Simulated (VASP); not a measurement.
# MgCdTeS (P3m1) in VASP: notebook, part 2 of 2

VASP 6.6.1.

## 3. Single point, PBE

This run uses another cell than the first one, of 26.85 Å³/atom.

Input file INCAR:

```
ALGO = Normal
EDIFF = 1E-6
ENCUT = 600
GGA = PE
GGA_COMPAT = F
ISIF = 2
ISMEAR = 0
LASPH = T
LCHARG = F
LREAL = F
LWAVE = F
NBANDS = 21
NELM = 120
PREC = Accurate
SIGMA = 0.1
```

Input file KPOINTS:

```
k-points
0
Gamma
  6 6 4
```

Input file POSCAR:

```
MgCdTeS
1.0
    4.2068799246      0.0000000026      0.0000000000
   -2.1034399645      3.6432648840      0.0000000000
    0.0000000000      0.0000000000      7.0075373308
Mg Cd Te S
1 1 1 1
Direct
    0.3333333333      0.6666666667     -0.0390497658
    0.0000000000      0.0000000000      0.4383722765
    0.6666666667      0.3333333333      0.6491841020
    0.0000000000      0.0000000000      0.0806913773
```

Potentials or basis: VASP PAW PBE potentials, release 64 (Mg, Cd, Te, S).

The run is started by

```sh
cat potpaw_PBE.64/Mg/POTCAR potpaw_PBE.64/Cd/POTCAR potpaw_PBE.64/Te/POTCAR potpaw_PBE.64/S/POTCAR > POTCAR
mpirun -np 1 vasp_std > vasp.out
```

OUTCAR:

```text
EDIFF = 1E-6
   ENCUT = 600
   GGA = PE
   ISIF = 2
   ISMEAR = 0
   LASPH = T
   LREAL = F
   NELM = 120
   PREC = Accurate

 ion  position               nearest neighbor table
   1  0.333  0.667  0.961-   4 2.57   4 2.57   4 2.57   3 3.27   3 3.27   3 3.27
   2  0.000  0.000  0.438-   4 2.51   3 2.84   3 2.84   3 2.84
   3  0.667  0.333  0.649-   2 2.84   2 2.84   2 2.84   1 3.27   1 3.27   1 3.27
   4  0.000  0.000  0.081-   2 2.51   1 2.57   1 2.57   1 2.57

  LATTYP: Found a hexagonal cell.
 ALAT       =     4.2068799246
 C/A-ratio  =     1.6657326704

  Lattice vectors:

 A1 = (   4.2068799246,   0.0000000026,   0.0000000000)
 A2 = (  -2.1034399645,   3.6432648840,   0.0000000000)
 A3 = (   0.0000000000,   0.0000000000,   7.0075373308)

Analysis of symmetry for initial positions (statically):
=====================================================================
 Subroutine PRICEL returns:
 Original cell was already a primitive cell.

[... 169 lines left out ...]
  free energy    TOTEN  =       -12.58417071 eV

  energy without entropy =      -12.58417071  energy(sigma->0) =      -12.58417071

 E-fermi :   3.5939     XC(G=0):  -8.8830

 val. band max:        3.1793002789   @ k =   0.0000   0.0000   0.0000
 cond. band min:       4.0243179457   @ k =   0.0000   0.0000   0.0000
 fundamental gap:      0.8450176668
 Fermi energy:         3.5938915070

 k-point     1 :       0.0000    0.0000    0.0000
  band No.  band energies     occupation
      1      -9.5551      2.00000
      2      -7.9180      2.00000
      3      -5.2769      2.00000
      4      -5.2769      2.00000
      5      -5.1647      2.00000
      6      -5.1094      2.00000
[... 565 lines left out ...]
     20      10.1924      0.00000
     21      10.9531      0.00000

------------------------ aborting loop because EDIFF is reached ----------------------------------------

  FORCE on cell =-STRESS in cart. coord.  units (eV):
  Direction    XX          YY          ZZ          XY          YZ          ZX
  --------------------------------------------------------------------------------------
  -------------------------------------------------------------------------------------
  Total        0.0065126      0.0065126      0.0611514      0.0000000      0.0000000     -0.0000000
  in kB        0.0971507      0.0971507      0.9122217      0.0000000      0.0000000     -0.0000000
  external PRESSURE =       0.3688410 kB  Pullay stress =       0.0000000 kB

 VOLUME and BASIS-vectors are now :
 -----------------------------------------------------------------------------
  energy-cutoff  :      600.00
  volume of cell :      107.40
      direct lattice vectors                 reciprocal lattice vectors
     4.206879925  0.000000003  0.000000000     0.237705857  0.137239541  0.000000000
    -2.103439965  3.643264884  0.000000000    -0.000000000  0.274479082  0.000000000
     0.000000000  0.000000000  7.007537331     0.000000000  0.000000000  0.142703485

 POSITION                                       TOTAL-FORCE (eV/Angst)
 -----------------------------------------------------------------------------------
     -0.00000      2.42884      6.73389        -0.000000      0.000000      0.014029
      0.00000      0.00000      3.07191        -0.000000      0.000000     -0.006576
      2.10344      1.21442      4.54918         0.000000     -0.000000      0.032975
      0.00000      0.00000      0.56545        -0.000000      0.000000     -0.040428
 -----------------------------------------------------------------------------------
    total drift:                               -0.000000      0.000000     -0.001165

  FREE ENERGIE OF THE ION-ELECTRON SYSTEM (eV)
  ---------------------------------------------------
  free  energy   TOTEN  =       -12.5841707115 eV

  energy  without entropy=      -12.5841707115  energy(sigma->0) =      -12.58417071
```

Run time: 2.3 min. Hardware: 1 thread of Intel Xeon 8259CL, shared host; peak memory 0.31 GiB.

What came out:

```
Free energy            : -12.5842 eV
Pressure               : 0.0 GPa
Largest force          : 0.040 eV/Å
Band gap on the k mesh : 0.84 eV
```

Forces on the atoms (eV/Å):
```
Mg   0.000  0.000  0.014
Cd   0.000  0.000 -0.007
Te   0.000  0.000  0.033
S    0.000  0.000 -0.040
```

Stress tensor (GPa, compression positive):
```
0.01 0.00 0.00
0.00 0.01 0.00
0.00 0.00 0.09
```

Caveat: spin-orbit coupling is left out, which moves the levels of the heavy elements. A k mesh can miss the band edges.

## 4. Single point, PBE

This run uses another cell than the first one, of 26.86 Å³/atom.

Input file INCAR:

```
SYSTEM = MgCdTeS
ALGO = Normal
EDIFF = 1E-6
ENCUT = 600
GGA = PE
GGA_COMPAT = .FALSE.
ISIF = 2
ISMEAR = 0
LASPH = .TRUE.
LCHARG = .FALSE.
LREAL = .FALSE.
LWAVE = .FALSE.
NBANDS = 21
NELM = 120
PREC = Accurate
SIGMA = 0.02
```

Input file KPOINTS:

```
k-points
0
G
  6 6 4
  0 0 0
```

Input file POSCAR:

```
MgCdTeS
1.0
    4.2073703255      0.0000000000      0.0000000000
   -2.1036851628      3.6436895850      0.0000000000
    0.0000000000      0.0000000000      7.0077020203
Mg Cd Te S
1 1 1 1
Direct
    0.3333333333      0.6666666667      0.9613020982
    0.0000000000      0.0000000000      0.4380824162
    0.6666666667      0.3333333333      0.6491489587
    0.0000000000      0.0000000000      0.0806645169
```

The run is started by

```sh
cat potpaw_PBE.64/Mg/POTCAR potpaw_PBE.64/Cd/POTCAR potpaw_PBE.64/Te/POTCAR potpaw_PBE.64/S/POTCAR > POTCAR
mpirun -np 1 vasp_std > vasp.out
```

It took 2.3 min on 1 thread of Intel Xeon 8259CL, shared host; peak memory 0.31 GiB.

It converged, with:

| Item | Value |
| --- | --- |
| Free energy | -12.5842 eV |
| Pressure | 0.0 GPa |
| Largest force | 0.046 eV/Å |
| Band gap on the k mesh | 0.84 eV |

Forces on the atoms (eV/Å):
```
Mg   0.000  0.000  0.003
Cd   0.000  0.000  0.015
Te   0.000  0.000  0.027
S    0.000  0.000 -0.046
```

Stress tensor (GPa, compression positive):
```
-0.01  0.00  0.00
 0.00 -0.01  0.00
 0.00  0.00  0.11
```

Levels at points of the mesh, in eV from the valence-band top:
| k point | band 9 | band 10 | band 11 | band 12 | band 13 | band 14 | band 15 | band 16 | band 17 | band 18 |
| --- | --- | --- | --- | --- | --- | --- | --- | --- | --- | --- |
| (0.00, 0.00, 0.00) | -2.07 | -2.07 | -0.97 | 0.00 | 0.00 | 0.84 | 3.03 | 5.06 | 5.23 | 5.23 |
| (0.50, 0.00, 0.00) | -3.74 | -3.55 | -2.66 | -1.89 | -0.83 | 1.49 | 3.14 | 3.64 | 4.87 | 5.74 |
| (0.00, 0.00, 0.50) | -3.26 | -2.02 | -2.02 | -0.06 | -0.06 | 2.54 | 2.95 | 4.41 | 4.89 | 4.89 |
| (0.50, 0.00, 0.50) | -4.35 | -2.48 | -2.37 | -1.63 | -1.16 | 0.99 | 2.69 | 3.67 | 4.83 | 6.06 |

Caveat: spin-orbit coupling is left out, which moves the levels of the heavy elements. A k mesh can miss the band edges.

## 5. Single point, PBE

This run uses another cell than the first one, of 26.86 Å³/atom.

Input file INCAR:

```
PREC = Accurate
ENCUT = 600
EDIFF = 1E-6
ISMEAR = 0
SIGMA = 0.02
LREAL = F
LASPH = T
NELM = 120
ALGO = Normal
ISIF = 2
LWAVE = F
LCHARG = F
GGA = PE
NBANDS = 21
GGA_COMPAT = F
```

Input file KPOINTS:

```
regular mesh
0
Gamma
  6 6 4
```

POSCAR is that of step 4.

Potentials or basis: VASP PAW PBE potentials, release 64 (Mg, Cd, Te, S).

The run is started by

```sh
cat potpaw_PBE.64/Mg/POTCAR potpaw_PBE.64/Cd/POTCAR potpaw_PBE.64/Te/POTCAR potpaw_PBE.64/S/POTCAR > POTCAR
mpirun -np 1 vasp_std > vasp.out
```

OUTCAR:

```text
PREC = Accurate
   ENCUT = 600
   EDIFF = 1E-6
   ISMEAR = 0
   LREAL = F
   LASPH = T
   NELM = 120
   ISIF = 2
   GGA = PE

 ion  position               nearest neighbor table
   1  0.333  0.667  0.961-   4 2.57   4 2.57   4 2.57   3 3.27   3 3.27   3 3.27
   2  0.000  0.000  0.438-   4 2.50   3 2.84   3 2.84   3 2.84
   3  0.667  0.333  0.649-   2 2.84   2 2.84   2 2.84   1 3.27   1 3.27   1 3.27
   4  0.000  0.000  0.081-   2 2.50   1 2.57   1 2.57   1 2.57

  LATTYP: Found a hexagonal cell.
 ALAT       =     4.2073703255
 C/A-ratio  =     1.6655776597

  Lattice vectors:

 A1 = (   4.2073703255,   0.0000000000,   0.0000000000)
 A2 = (  -2.1036851628,   3.6436895850,   0.0000000000)
 A3 = (   0.0000000000,   0.0000000000,   7.0077020203)

Analysis of symmetry for initial positions (statically):
=====================================================================
 Subroutine PRICEL returns:
 Original cell was already a primitive cell.

 Routine SETGRP: Setting up the symmetry group for a
 hexagonal supercell.

 Subroutine GETGRP returns: Found  6 space group operations
 (whereof  6 operations were pure point group operations)
 out of a pool of 24 trial point group operations.

The static configuration has the point symmetry C_3v.

Analysis of symmetry for dynamics (positions and initial velocities):
=====================================================================
 Subroutine PRICEL returns:
 Original cell was already a primitive cell.

 Routine SETGRP: Setting up the symmetry group for a
 hexagonal supercell.

 Subroutine GETGRP returns: Found  6 space group operations
 (whereof  6 operations were pure point group operations)
 out of a pool of 24 trial point group operations.

The dynamic configuration has the point symmetry C_3v.

 Subroutine INISYM returns: Found  6 space group operations
 (whereof  6 operations are pure point group operations),
[... 115 lines left out ...]
   EFERMI_NEDOS =   21; number of points for ismear=-14 and -15
   IALGO  =     38    algorithm
   IMIX   =      4    mixing-type and parameters
     AMIX     =   0.40;   BMIX     =  1.00
     AMIX_MAG =   1.60;   BMIX_MAG =  1.00
  volume/ion in A,a.u.               =      26.86       181.24
  Fermi-wavevector in a.u.,A,eV,Ry     =   1.020211  1.927919 14.161361  1.040831
  Thomas-Fermi vector in A             =   2.153768
   LORBIT       =      0    0 simple, 1 ext, 2 COOP (PROOUT), +10 PAW based schemes
   GGA     = PE    functional components
   LHFCALC =     F    Hartree Fock is set to
   AEXX    =    0.0000 exact exchange contribution
   IVDW    =     0    specifies the selected vdW correction
   LEPSILON=     F    determine dielectric tensor
   LRPA    =     F    only Hartree local field effects (RPA)
 non-spin polarized calculation
 Gauss-broadening in eV      SIGMA  =   0.02
  energy-cutoff  :      600.00
  volume of cell :      107.43
 maximum number of plane-waves:      3628
 NGX is ok and might be reduce to    36
   NGX = 17   NGY = 17   NGZ = 27

 number of electron      26.0000006 magnetization

 Free energy of the ion-electron system (eV)
  ---------------------------------------------------
  ext. energy  EPLUGINS =         0.00000000
  ---------------------------------------------------
  free energy    TOTEN  =       -12.58418771 eV

  energy without entropy =      -12.58418771  energy(sigma->0) =      -12.58418771

 E-fermi :   3.2837     XC(G=0):  -8.8821

 val. band max:        3.1830219306   @ k =   0.0000   0.0000   0.0000
 cond. band min:       4.0206665398   @ k =   0.0000   0.0000   0.0000
 fundamental gap:      0.8376446092
 Fermi energy:         3.2836813566

 k-point     1 :       0.0000    0.0000    0.0000
  band No.  band energies     occupation
      1      -9.5635      2.00000
      2      -7.9124      2.00000
      3      -5.2753      2.00000
      4      -5.2753      2.00000
      5      -5.1648      2.00000
      6      -5.1088      2.00000
[... 565 lines left out ...]
     20      10.1956      0.00000
     21      10.9566      0.00000

------------------------ aborting loop because EDIFF is reached ----------------------------------------

  FORCE on cell =-STRESS in cart. coord.  units (eV):
  Direction    XX          YY          ZZ          XY          YZ          ZX
  --------------------------------------------------------------------------------------
  -------------------------------------------------------------------------------------
  Total       -0.0080118     -0.0080118      0.0730147      0.0000000      0.0000000      0.0000000
  in kB       -0.1194847     -0.1194847      1.0889131      0.0000000      0.0000000      0.0000000
  external PRESSURE =       0.2833145 kB  Pullay stress =       0.0000000 kB

 VOLUME and BASIS-vectors are now :
 -----------------------------------------------------------------------------
  energy-cutoff  :      600.00
  volume of cell :      107.43
      direct lattice vectors                 reciprocal lattice vectors
     4.207370326  0.000000000  0.000000000     0.237678151  0.137223545  0.000000000
    -2.103685163  3.643689585  0.000000000     0.000000000  0.274447089  0.000000000
     0.000000000  0.000000000  7.007702020     0.000000000  0.000000000  0.142700132

 POSITION                                       TOTAL-FORCE (eV/Angst)
 -----------------------------------------------------------------------------------
     -0.00000      2.42913      6.73652        -0.000000     -0.000000      0.002978
      0.00000      0.00000      3.06995        -0.000000     -0.000000      0.015442
      2.10369      1.21456      4.54904         0.000000     -0.000000      0.027445
      0.00000      0.00000      0.56527        -0.000000      0.000000     -0.045865
 -----------------------------------------------------------------------------------
    total drift:                               -0.000000      0.000000     -0.001066

  FREE ENERGIE OF THE ION-ELECTRON SYSTEM (eV)
  ---------------------------------------------------
  free  energy   TOTEN  =       -12.5841877076 eV

  energy  without entropy=      -12.5841877076  energy(sigma->0) =      -12.58418771
```

stdout:

```text
POSCAR found type information on POSCAR MgCdTeS
 POSCAR found :  4 types and       4 ions
 scaLAPACK will be used
 LDA part: xc-table for (Slater+PW92), standard interpolation
 POSCAR, INCAR and KPOINTS ok, starting setup
 FFT: planning ... GRIDC
 FFT: planning ... GRID_SOFT
 FFT: planning ... GRID
 WAVECAR not read
 entering main loop
```

Run time: 2.3 min. Hardware: 1 thread of Intel Xeon 8259CL, shared host; peak memory 0.31 GiB.

What came out:

| Item | Value |
| --- | --- |
| Free energy | -12.5842 eV |
| Pressure | 0.0 GPa |
| Largest force | 0.046 eV/Å |
| Band gap on the k mesh | 0.84 eV |

Forces in eV/Å, atoms in the order of the input:
```
Mg   0.000  0.000  0.003
Cd   0.000  0.000  0.015
Te   0.000  0.000  0.027
S    0.000  0.000 -0.046
```

Stress tensor (GPa, compression positive):
```
-0.01  0.00  0.00
 0.00 -0.01  0.00
 0.00  0.00  0.11
```

Levels at points of the mesh, in eV from the valence-band top:
```
           k point  band 11  band 12  band 13  band 14  band 15  band 16
(0.00, 0.00, 0.00)    -0.97     0.00     0.00     0.84     3.03     5.06
(0.50, 0.00, 0.00)    -2.66    -1.89    -0.83     1.49     3.14     3.64
(0.00, 0.00, 0.50)    -2.02    -0.06    -0.06     2.54     2.95     4.41
(0.50, 0.00, 0.50)    -2.37    -1.63    -1.16     0.99     2.69     3.67
```

Caveat: spin-orbit coupling is left out, which moves the levels of the heavy elements. A k mesh can miss the band edges.

## 6. Summary

```csv
cell,smearing,gap on the mesh (eV),pressure (GPa),largest force (eV/Å)
"a = 4.724, b = 4.724, c = 5.501 Å, angles 90.0, 90.0, 120.0°, 4 atoms, atomic positions A",gaussian 0.1 eV,0.33,12.9,13.33
"a = 4.207, b = 4.207, c = 7.008 Å, angles 90.0, 90.0, 120.0°, 4 atoms, atomic positions B",gaussian 0.1 eV,0.84,0.0,0.04
"a = 4.207, b = 4.207, c = 7.008 Å, angles 90.0, 90.0, 120.0°, 4 atoms, atomic positions B",gaussian 0.02 eV,0.84,0.0,0.05
```

Alike in all rows: task single point; level PBE; potentials or basis VASP PAW PBE potentials, release 64 (Mg, Cd, Te, S); no spin polarisation; k mesh 6 × 6 × 4; cutoff (eV) 600.

Caveats: spin-orbit coupling is left out, which moves the levels of the heavy elements; the cell stands under pressure (at least some runs); forces of over 1 eV/Å act on the atoms, so gaps and moduli don't describe the material at rest (at least some runs).

Total energies depend on the potentials used, so only differences within one code and one set of settings carry meaning.
